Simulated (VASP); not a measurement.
# ZnGeP2 (I-42d) in VASP: notebook, part 2 of 2

VASP 6.6.1. The steps go on from the part before.

### Step 3. Relaxation of cell and atoms, PBE

This run uses another cell than the first one, of 17.48 Å³/atom.

Contents of INCAR:

```
SYSTEM = ZnGeP2
PREC     = Accurate       ! precision mode
ENCUT    = 500            ! plane-wave cutoff, eV
EDIFF    = 1E-7           ! SCF threshold, eV
ISMEAR   = -1             ! smearing method
SIGMA    = 0.02           ! smearing width, eV
LREAL    = .False.        ! projectors in reciprocal space
LASPH    = .True.         ! aspherical terms in the spheres
NELM     = 120            ! most SCF steps
ALGO     = Normal         ! electronic algorithm
ISIF     = 3              ! what is computed and relaxed
LWAVE    = .False.        ! write WAVECAR
LCHARG   = .False.        ! write CHGCAR
GGA      = PE             ! functional
IBRION   = 2              ! ionic algorithm
NSW      = 80             ! ionic steps
EDIFFG   = -0.005         ! ionic threshold
GGA_COMPAT= .False.      
NELMIN   = 4
```

Contents of KPOINTS:

```
regular mesh
0
Gamma
  6 6 6
  0 0 0
```

Contents of POSCAR:

```
ZnGeP2
1.0
   -2.5953049301      2.5953049301      5.1906098601
    2.5953049301     -2.5953049301      5.1906098601
    2.5953049301      2.5953049301     -5.1906098601
Zn P Ge
2 4 2
Direct
    0.0000000000      0.0000000000      0.0000000000
    0.7500000000      0.2500000000      0.5000000000
    0.3750000000      0.3750000000      0.5000000000
    0.1250000000      0.6250000000      0.0000000000
    0.8750000000      0.8750000000      0.5000000000
    0.6250000000      0.1250000000      0.0000000000
    0.5000000000      0.5000000000      0.0000000000
    0.2500000000      0.7500000000      0.5000000000
```

Potentials or basis: VASP PAW PBE potentials, release 64 (Zn, P, Ge_d).

On the command line:

```sh
> cat potpaw_PBE.64/Zn/POTCAR potpaw_PBE.64/P/POTCAR potpaw_PBE.64/Ge_d/POTCAR > POTCAR
> mpirun -np 1 vasp_std > vasp.out
```

OUTCAR:

```text
SYSTEM = ZnGeP2
   PREC = Accurate
   ENCUT = 500
   EDIFF = 1E-7
   ISMEAR = -1
   LREAL = .False.
   LASPH = .True.
   NELM = 120
   ISIF = 3
   GGA = PE
   IBRION = 2
   NSW = 80
   EDIFFG = -0.005
   NELMIN = 4

 ion  position               nearest neighbor table
   1  0.000  0.000  0.000-   3 2.25   4 2.25   6 2.25   5 2.25
   2  0.750  0.250  0.500-   3 2.25   4 2.25   5 2.25   6 2.25
   3  0.375  0.375  0.500-   2 2.25   7 2.25   8 2.25   1 2.25
   4  0.125  0.625  0.000-   1 2.25   7 2.25   8 2.25   2 2.25
   5  0.875  0.875  0.500-   1 2.25   2 2.25   8 2.25   7 2.25
   6  0.625  0.125  0.000-   1 2.25   2 2.25   7 2.25   8 2.25
   7  0.500  0.500  0.000-   4 2.25   5 2.25   6 2.25   3 2.25
   8  0.250  0.750  0.500-   3 2.25   5 2.25   6 2.25   4 2.25

  LATTYP: Found a body centered tetragonal cell.
 ALAT       =     5.1906098602
 C/A-ratio  =     2.0000000000

  Lattice vectors:

 A1 = (  -2.5953049301,   2.5953049301,   5.1906098601)
 A2 = (   2.5953049301,  -2.5953049301,   5.1906098601)
 A3 = (   2.5953049301,   2.5953049301,  -5.1906098601)

Analysis of symmetry for initial positions (statically):
=====================================================================
 Subroutine PRICEL returns:
 Original cell was already a primitive cell.

 Routine SETGRP: Setting up the symmetry group for a
 body centered tetragonal supercell.

 Subroutine GETGRP returns: Found  8 space group operations
 (whereof  4 operations were pure point group operations)
 out of a pool of 16 trial point group operations.

The static configuration has the point symmetry S_4 .
 The point group associated with its full space group is D_2d.

Analysis of symmetry for dynamics (positions and initial velocities):
=====================================================================
 Subroutine PRICEL returns:
 Original cell was already a primitive cell.

 Routine SETGRP: Setting up the symmetry group for a
 body centered tetragonal supercell.

 Subroutine GETGRP returns: Found  8 space group operations
 (whereof  4 operations were pure point group operations)
 out of a pool of 16 trial point group operations.

The dynamic configuration has the point symmetry S_4 .
 The point group associated with its full space group is D_2d.

 Subroutine INISYM returns: Found  8 space group operations
 (whereof  4 operations are pure point group operations),
 and found     1 'primitive' translations

----------------------------------------------------------------------------------------

                                     Primitive cell

  volume of cell :     139.8476

  direct lattice vectors                    reciprocal lattice vectors
    -2.595304930  2.595304930  5.190609860     0.000000000  0.192655589  0.096327795
     2.595304930 -2.595304930  5.190609860     0.192655589  0.000000000  0.096327795
     2.595304930  2.595304930 -5.190609860     0.192655589  0.192655589  0.000000000

  length of vectors
     6.357172806  6.357172806  6.357172806     0.215395497  0.215395497  0.272456147

  position of ions in fractional coordinates (direct lattice)
     0.000000000  0.000000000  0.000000000
     0.750000000  0.250000000  0.500000000
     0.375000000  0.375000000  0.500000000
     0.125000000  0.625000000  0.000000000
     0.875000000  0.875000000  0.500000000
     0.625000000  0.125000000  0.000000000
     0.500000000  0.500000000  0.000000000
     0.250000000  0.750000000  0.500000000

  ion indices of the primitive-cell ions
   primitive index   ion index
                 1           1
                 2           2
                 3           3
                 4           4
                 5           5
                 6           6
                 7           7
                 8           8

----------------------------------------------------------------------------------------

 KPOINTS: regular mesh

Automatic generation of k-mesh.
 Grid dimensions read from file:
 generate k-points for:    6    6    6

 Generating k-lattice:

  Cartesian coordinates                     Fractional coordinates (reciprocal lattice)
     0.000000000  0.032109265  0.016054632     0.166666667  0.000000000  0.000000000
     0.032109265  0.000000000  0.016054632     0.000000000  0.166666667  0.000000000
     0.032109265  0.032109265  0.000000000     0.000000000  0.000000000  0.166666667

  Length of vectors
     0.035899249  0.035899249  0.045409358

  Shift w.r.t. Gamma in fractional coordinates (k-lattice)
     0.000000000  0.000000000  0.000000000

 Subroutine IBZKPT returns following result:
 ===========================================

 Found     30 irreducible k-points:

 Following reciprocal coordinates:
            Coordinates               Weight
  0.000000  0.000000  0.000000      1.000000
  0.166667  0.000000 -0.000000      8.000000
  0.333333 -0.000000  0.000000      8.000000
  0.500000 -0.000000  0.000000      4.000000
  0.166667  0.166667  0.000000      8.000000
  0.333333  0.166667  0.000000     16.000000
[... 16 lines left out ...]
 -0.333333 -0.333333  0.166667      8.000000
 -0.166667 -0.333333  0.166667      8.000000
 [... further k-points ...]
   k-points           NKPTS =     30   k-points in BZ     NKDIM =     30   number of bands    NBANDS=     43
   number of dos      NEDOS =    301   number of ions     NIONS =      8
   total plane-waves  NPLWV = 110592
   dimension x,y,z NGX =    48 NGY =   48 NGZ =   48
   dimension x,y,z NGXF=    96 NGYF=   96 NGZF=   96
   ions per type =               2   4   2
   NGX,Y,Z   is equivalent  to a cutoff of  12.55, 12.55, 12.55 a.u.
   NGXF,Y,Z  is equivalent  to a cutoff of  25.10, 25.10, 25.10 a.u.
 SYSTEM =  ZnGeP2
   PREC   = accura    normal or accurate (medium, high low for compatibility)
   ISTART =      0    job   : 0-new  1-cont  2-samecut
   ICHARG =      2    charge: 1-file 2-atom 10-const
   ISPIN  =      1    spin polarized calculation?
   LNONCOLLINEAR =      F non collinear calculations
   LSORBIT =      F    spin-orbit coupling
   LASPH  =      T    aspherical Exc in radial PAW
   ENCUT  =  500.0 eV  36.75 Ry    6.06 a.u.  11.59 11.59 11.59*2*pi/ulx,y,z
   NELM   =    120;   NELMIN=  4; NELMDL= -5     # of ELM steps
   EDIFF  = 0.1E-06   stopping-criterion for ELM
   LREAL  =      F    real-space projection
   EDIFFG = -.5E-02   stopping-criterion for IOM
   NSW    =     80    number of steps for IOM
   IBRION =      2    ionic relax: 0-MD 1-quasi-New 2-CG
   NFREE  =      1    steps in history (QN), initial steepest desc. (CG)
   ISIF   =      3    stress and relaxation
   ISYM   =      2    0-nonsym 1-usesym 2-fastsym
   POTIM  = 0.5000    time-step for ionic-motion
   TEBEG  =    0.0;   TEEND  =   0.0 temperature during run
   PSTRESS=    0.0 pullay stress
   NELECT =      72.0000    total number of electrons
   NUPDOWN=      -1.0000    fix difference up-down
   EMIN   =  10.00;   EMAX   =-10.00  energy-range for DOS
   EFERMI =   0.00;   METHOD = LEGACY
   ISMEAR =    -1;   SIGMA  =   0.02  broadening in eV -4-tet -1-fermi 0-gaus
   EFERMI_NEDOS =   21; number of points for ismear=-14 and -15
   IALGO  =     38    algorithm
   IMIX   =      4    mixing-type and parameters
     AMIX     =   0.40;   BMIX     =  1.00
     AMIX_MAG =   1.60;   BMIX_MAG =  1.00
  volume/ion in A,a.u.               =      17.48       117.97
  Fermi-wavevector in a.u.,A,eV,Ry     =   1.312101  2.479511 23.423914  1.721609
  Thomas-Fermi vector in A             =   2.442517
   LORBIT       =      0    0 simple, 1 ext, 2 COOP (PROOUT), +10 PAW based schemes
   GGA     = PE    functional components
   LHFCALC =     F    Hartree Fock is set to
   AEXX    =    0.0000 exact exchange contribution
   IVDW    =     0    specifies the selected vdW correction
   LEPSILON=     F    determine dielectric tensor
   LRPA    =     F    only Hartree local field effects (RPA)
 conjugate gradient relaxation of ions
 non-spin polarized calculation
  energy-cutoff  :      500.00
  volume of cell :      139.85
 maximum number of plane-waves:      3580
 NGX is ok and might be reduce to    48
   NGX = 23   NGY = 23   NGZ = 23

--------------------------------------- Ionic step        1  -------------------------------------------

 number of electron      71.9999986 magnetization

 Free energy of the ion-electron system (eV)
  ---------------------------------------------------
  ext. energy  EPLUGINS =         0.00000000
  ---------------------------------------------------
  free energy    TOTEN  =       -33.44297397 eV

  energy without entropy =      -33.44297397  energy(sigma->0) =      -33.44297397

 E-fermi :   6.1482     XC(G=0): -10.4728

 val. band max:        5.7520464988   @ k =   0.0000   0.0000   0.0000
 cond. band min:       6.8690848743   @ k =   0.5000   0.5000   0.5000
 fundamental gap:      1.1170383754
 Fermi energy:         6.1481615629

 k-point     1 :       0.0000    0.0000    0.0000
  band No.  band energies     occupation
      1     -19.2636      2.00000
      2     -19.2617      2.00000
      3     -19.2617      2.00000
      4     -19.2539      2.00000
      5     -19.2446      2.00000
      6     -19.2446      2.00000
[... 1344 lines left out ...]
  energy  without entropy=      -34.5454336590  energy(sigma->0) =      -34.54543366

--------------------------------------- Ionic step        7  -------------------------------------------

 number of electron      71.9999989 magnetization

 Free energy of the ion-electron system (eV)
  ---------------------------------------------------
  ext. energy  EPLUGINS =         0.00000000
  ---------------------------------------------------
  free energy    TOTEN  =       -34.54547808 eV

  energy without entropy =      -34.54547808  energy(sigma->0) =      -34.54547808

 E-fermi :   4.4768     XC(G=0):  -9.7332

 val. band max:        4.1008405964   @ k =   0.0000   0.0000   0.0000
 cond. band min:       5.2606149624   @ k =   0.5000   0.5000   0.0000
 fundamental gap:      1.1597743659
 Fermi energy:         4.4767901151

 k-point     1 :       0.0000    0.0000    0.0000
  band No.  band energies     occupation
      1     -20.7177      2.00000
      2     -20.7160      2.00000
      3     -20.7160      2.00000
      4     -20.7124      2.00000
      5     -20.7065      2.00000
      6     -20.7065      2.00000
[... 1130 lines left out ...]
  FREE ENERGIE OF THE ION-ELECTRON SYSTEM (eV)
  ---------------------------------------------------
  free  energy   TOTEN  =       -34.5454780816 eV

  energy  without entropy=      -34.5454780816  energy(sigma->0) =      -34.54547808

 reached required accuracy - stopping structural energy minimisation
```

It took 22 min on 1 thread of Oxide Virtual Turin-like, shared host; peak memory 0.39 GiB.

What came out:

```yaml
Free_energy: -34.5455 eV
Relaxed_volume: 20.48 Å³/atom
Relaxed_cell: a = 6.671 Å, b = 6.671 Å, c = 6.671 Å, α = 131.32°, β = 131.32°, γ = 71.30°
Space_group_after_relaxing_to_0.1_Å: I-42d (No. 122)
Energy_gained_by_relaxing: 137.8 meV/atom
Ionic_steps: 7
Pressure_after_relaxing: 0.0 GPa
Band_gap_on_the_k_mesh: 1.16 eV (least direct gap 1.20 eV)
```

Step by step:
```
step  energy change (eV)  largest force (eV/Å)  pressure (GPa)  volume (Å³)
   1              0.0000                0.0119           16.98       139.85
   2             -0.7343                0.2910           -6.05       180.80
   3             -1.0912                0.2118            0.00       163.61
   4             -1.0985                0.1160            0.00       163.69
   5             -1.1022                0.0153            0.01       163.81
   6             -1.1025                0.0066           -0.02       163.84
   7             -1.1025                0.0001           -0.03       163.87
```

Final structure:
```
CELL_PARAMETERS angstrom
-2.74922 2.74922 5.42028
2.74922 -2.74922 5.42028
2.74922 2.74922 -5.42028
ATOMIC_POSITIONS crystal
Zn 0.00000 0.00000 0.00000
Zn 0.75000 0.25000 0.50000
P 0.37500 0.37884 0.50384
P 0.12884 0.62500 0.00384
P 0.87500 0.87116 0.49616
P 0.62116 0.12500 0.99616
Ge 0.50000 0.50000 0.00000
Ge 0.25000 0.75000 0.50000
```

Levels at points of the mesh, in eV from the valence-band top:
| k point | band 34 | band 35 | band 36 | band 37 | band 38 | band 39 |
| --- | --- | --- | --- | --- | --- | --- |
| (0.00, 0.00, 0.00) | -0.08 | -0.08 | 0.00 | 1.20 | 1.46 | 1.65 |
| (0.50, 0.00, 0.00) | -1.80 | -1.58 | -0.92 | 2.31 | 2.48 | 2.81 |
| (0.50, 0.50, 0.00) | -1.16 | -0.72 | -0.72 | 1.16 | 1.16 | 3.00 |
| (0.50, 0.50, 0.50) | -1.87 | -1.30 | -1.30 | 1.27 | 1.27 | 1.54 |

Caveat: the volume moved by over 15 % at a fixed basis, so the end points are rough. A k mesh can miss the band edges.
